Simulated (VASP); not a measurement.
# Si2SnGe (P-4m2) in VASP: a series of runs, part 2 of 2

VASP 6.6.1. Earlier steps stand in the parts before.

## (3) Relaxation of cell and atoms, PBE

Contents of INCAR:

```
SYSTEM = Si2SnGe
PREC = Accurate
ENCUT = 600
EDIFF = 1E-7
ISMEAR = 0
SIGMA = 0.01
LREAL = .FALSE.
LASPH = .TRUE.
NELM = 60
ALGO = Normal
ISIF = 3
LWAVE = .FALSE.
LCHARG = .FALSE.
GGA = PE
IBRION = 2
NSW = 80
EDIFFG = -0.001
```

Contents of KPOINTS:

```
Automatic mesh
0
G
  12 12 6
  0 0 0
```

Contents of POSCAR:

```
Si2SnGe
1.0
    4.1210345592      0.0000000000      0.0000000000
    0.0000000000      4.1210345592      0.0000000000
    0.0000000000      0.0000000000      5.8590948847
Si Sn Ge
2 1 1
Direct
    0.5000000000      0.0000000000      0.7683464591
    0.0000000000      0.5000000000      0.2316535409
    0.0000000000      0.0000000000      0.5000000000
    0.5000000000      0.5000000000      0.0000000000
```

Potentials or basis: VASP PAW PBE potentials, release 64 (Si, Sn_d, Ge_d).

Command:

```
> cat potpaw_PBE.64/Si/POTCAR potpaw_PBE.64/Sn_d/POTCAR potpaw_PBE.64/Ge_d/POTCAR > POTCAR
> mpirun -np 1 vasp_std > vasp.out
```

OUTCAR:

```text
SYSTEM = Si2SnGe
   PREC = Accurate
   ENCUT = 600
   EDIFF = 1E-7
   ISMEAR = 0
   LREAL = .FALSE.
   LASPH = .TRUE.
   NELM = 60
   ISIF = 3
   GGA = PE
   IBRION = 2
   NSW = 80
   EDIFFG = -0.001

 ion  position               nearest neighbor table
   1  0.500  0.000  0.768-   4 2.47   4 2.47   3 2.59   3 2.59
   2  0.000  0.500  0.232-   4 2.47   4 2.47   3 2.59   3 2.59
   3  0.000  0.000  0.500-   1 2.59   2 2.59   2 2.59   1 2.59
   4  0.500  0.500  0.000-   1 2.47   2 2.47   1 2.47   2 2.47

  LATTYP: Found a simple tetragonal cell.
 ALAT       =     4.1210345592
 C/A-ratio  =     1.4217533972

  Lattice vectors:

 A1 = (   4.1210345592,   0.0000000000,   0.0000000000)
 A2 = (   0.0000000000,   4.1210345592,   0.0000000000)
 A3 = (   0.0000000000,   0.0000000000,   5.8590948847)

Analysis of symmetry for initial positions (statically):
=====================================================================
 Subroutine PRICEL returns:
 Original cell was already a primitive cell.

 Routine SETGRP: Setting up the symmetry group for a
 simple tetragonal supercell.

 Subroutine GETGRP returns: Found  8 space group operations
 (whereof  8 operations were pure point group operations)
 out of a pool of 16 trial point group operations.

The static configuration has the point symmetry D_2d.

Analysis of symmetry for dynamics (positions and initial velocities):
=====================================================================
 Subroutine PRICEL returns:
 Original cell was already a primitive cell.

 Routine SETGRP: Setting up the symmetry group for a
 simple tetragonal supercell.

 Subroutine GETGRP returns: Found  8 space group operations
 (whereof  8 operations were pure point group operations)
 out of a pool of 16 trial point group operations.

The dynamic configuration has the point symmetry D_2d.

 Subroutine INISYM returns: Found  8 space group operations
[... 126 lines left out ...]
   GGA     = PE    functional components
   LHFCALC =     F    Hartree Fock is set to
   AEXX    =    0.0000 exact exchange contribution
   IVDW    =     0    specifies the selected vdW correction
   LEPSILON=     F    determine dielectric tensor
   LRPA    =     F    only Hartree local field effects (RPA)
 conjugate gradient relaxation of ions
 non-spin polarized calculation
 Gauss-broadening in eV      SIGMA  =   0.01
  energy-cutoff  :      600.00
  volume of cell :       99.50
 maximum number of plane-waves:      3356
 NGX is ok and might be reduce to    36
   NGX = 17   NGY = 17   NGZ = 23

--------------------------------------- Ionic step        1  -------------------------------------------

 number of electron      36.0000010 magnetization

 Free energy of the ion-electron system (eV)
  ---------------------------------------------------
  ext. energy  EPLUGINS =         0.00000000
  ---------------------------------------------------
  free energy    TOTEN  =       -18.72411384 eV

  energy without entropy =      -18.72411384  energy(sigma->0) =      -18.72411384

------------------------ aborting loop because EDIFF is reached ----------------------------------------

  FORCE on cell =-STRESS in cart. coord.  units (eV):
  Direction    XX          YY          ZZ          XY          YZ          ZX
  --------------------------------------------------------------------------------------
  -------------------------------------------------------------------------------------
  Total       -0.0315534     -0.0315534     -0.0225926      0.0000000      0.0000000     -0.0000000
  in kB       -0.5080590     -0.5080590     -0.3637752      0.0000000      0.0000000     -0.0000000
  external PRESSURE =      -0.4599644 kB  Pullay stress =       0.0000000 kB
[... 101 lines left out ...]
--------------------------------------- Ionic step        4  -------------------------------------------

 number of electron      36.0000010 magnetization

 Free energy of the ion-electron system (eV)
  ---------------------------------------------------
  ext. energy  EPLUGINS =         0.00000000
  ---------------------------------------------------
  free energy    TOTEN  =       -18.72412979 eV

  energy without entropy =      -18.72412979  energy(sigma->0) =      -18.72412979

 E-fermi :   5.4720     XC(G=0):  -9.2680

 val. band max:        5.4179615596   @ k =   0.0000   0.0000   0.0000
 cond. band min:       5.5186774015   @ k =   0.5000   0.0000   0.5000
 fundamental gap:      0.1007158419
 Fermi energy:         5.4720416634

 k-point     1 :       0.0000    0.0000    0.0000
  band No.  band energies     occupation
      1     -19.2030      2.00000
      2     -19.2011      2.00000
      3     -19.2011      2.00000
      4     -19.1883      2.00000
      5     -19.1759      2.00000
      6     -15.8920      2.00000
[... 589 lines left out ...]
     21       7.2422      0.00000
     22       7.4367      0.00000

 [... further k-points ...]

------------------------ aborting loop because EDIFF is reached ----------------------------------------

  FORCE on cell =-STRESS in cart. coord.  units (eV):
  Direction    XX          YY          ZZ          XY          YZ          ZX
  --------------------------------------------------------------------------------------
  -------------------------------------------------------------------------------------
  Total       -0.0033984     -0.0033984      0.0026151      0.0000000      0.0000000      0.0000000
  in kB       -0.0547657     -0.0547657      0.0421429      0.0000000      0.0000000      0.0000000
  external PRESSURE =      -0.0224628 kB  Pullay stress =       0.0000000 kB
[... 19 lines left out ...]
  FREE ENERGIE OF THE ION-ELECTRON SYSTEM (eV)
  ---------------------------------------------------
  free  energy   TOTEN  =       -18.7241297859 eV

  energy  without entropy=      -18.7241297859  energy(sigma->0) =      -18.72412979

 reached required accuracy - stopping structural energy minimisation
```

OSZICAR:

```text
N       E                     dE             d eps       ncg     rms          rms(c)
DAV:   1     0.288134534552E+03    0.28813E+03   -0.19536E+04  5354   0.299E+03
DAV:   2     0.235267039624E+02   -0.26461E+03   -0.25971E+03  5000   0.659E+02
DAV:   3    -0.172357458844E+02   -0.40762E+02   -0.40302E+02  5936   0.182E+02
[... 30 lines left out ...]
DAV:   1    -0.187241315153E+02   -0.16598E-05   -0.29671E-05  6140   0.907E-02    0.703E-03
DAV:   2    -0.187241304778E+02    0.10376E-05   -0.20979E-06  5786   0.251E-02    0.344E-03
DAV:   3    -0.187241300368E+02    0.44099E-06   -0.80070E-07  4772   0.140E-02    0.755E-04
DAV:   4    -0.187241298605E+02    0.17628E-06   -0.57960E-08  3196   0.341E-03    0.371E-04
DAV:   5    -0.187241297859E+02    0.74555E-07   -0.85398E-09  2668   0.110E-03
   4 F= -.18724130E+02 E0= -.18724130E+02  d E =-.159454E-04
```

CONTCAR:

```text
Si2SnGe
   1.00000000000000
     4.1197742358712066    0.0000000000000000   -0.0000000000000000
     0.0000000000000000    4.1197742358712066    0.0000000000000000
    -0.0000000000000000    0.0000000000000000    5.8578118888532815
  Si              Sn              Ge
     2     1     1
Direct
     0.5000000000000000    0.0000000000000000    0.7683251509340825
     0.0000000000000000    0.5000000000000000    0.2316748490659176
     0.0000000000000000    0.0000000000000000    0.5000000000000000
     0.5000000000000000    0.5000000000000000    0.0000000000000000

  0.00000000E+00  0.00000000E+00  0.00000000E+00
  0.00000000E+00  0.00000000E+00  0.00000000E+00
  0.00000000E+00  0.00000000E+00  0.00000000E+00
  0.00000000E+00  0.00000000E+00  0.00000000E+00
```

Run time: 4.3 min. Hardware: 1 thread of Intel Xeon 6975P-C (Granite Rapids), shared host; peak memory 0.49 GiB.

Results:

| Quantity | Value |
| --- | --- |
| Free energy | -18.7241 eV |
| Relaxed volume | 24.86 Å³/atom |
| Relaxed cell | a = 4.120 Å, b = 4.120 Å, c = 5.858 Å, α = 90.00°, β = 90.00°, γ = 90.00° |
| Space group after relaxing (to 0.1 Å) | P-4m2 (No. 115) |
| Energy gained by relaxing | 0.0 meV/atom |
| Ionic steps | 4 |
| Pressure after relaxing | 0.0 GPa |
| Band gap on the k mesh | 0.10 eV (least direct gap 0.17 eV) |

Final structure:
```cif
data_structure
_symmetry_space_group_name_H-M 'P 1'
_symmetry_Int_Tables_number 1
_cell_length_a 4.1198
_cell_length_b 4.1198
_cell_length_c 5.8578
_cell_angle_alpha 90.000
_cell_angle_beta 90.000
_cell_angle_gamma 90.000
_cell_volume 99.42
loop_
_atom_site_label
_atom_site_type_symbol
_atom_site_fract_x
_atom_site_fract_y
_atom_site_fract_z
_atom_site_occupancy
Si1 Si 0.50000 0.00000 0.76833 1
Si2 Si 0.00000 0.50000 0.23167 1
Sn1 Sn 0.00000 0.00000 0.50000 1
Ge1 Ge 0.50000 0.50000 0.00000 1
```

Levels at points of the mesh, in eV from the valence-band top:
```csv
k point,band 15,band 16,band 17,band 18,band 19,band 20,band 21,band 22
"(0.00, 0.00, 0.00)",-2.88,-0.12,0.00,0.00,0.17,0.71,1.27,2.31
"(0.50, 0.00, 0.00)",-3.63,-3.46,-1.80,-1.00,1.43,2.49,4.17,4.30
"(0.50, 0.50, 0.00)",-2.98,-2.83,-2.83,-2.64,0.56,0.76,0.76,0.86
"(0.00, 0.00, 0.50)",-2.28,-2.28,-1.47,-1.47,0.85,0.92,2.57,3.02
"(0.50, 0.00, 0.50)",-1.75,-1.34,-1.31,-0.86,0.10,0.84,3.05,3.30
"(0.50, 0.50, 0.50)",-3.62,-3.62,-3.56,-3.53,3.64,3.99,4.05,4.05
```

Caveat: semilocal functionals underestimate gaps, and a narrow one can read as zero; spin-orbit coupling is left out, which moves the levels of the heavy elements. A k mesh can miss the band edges.
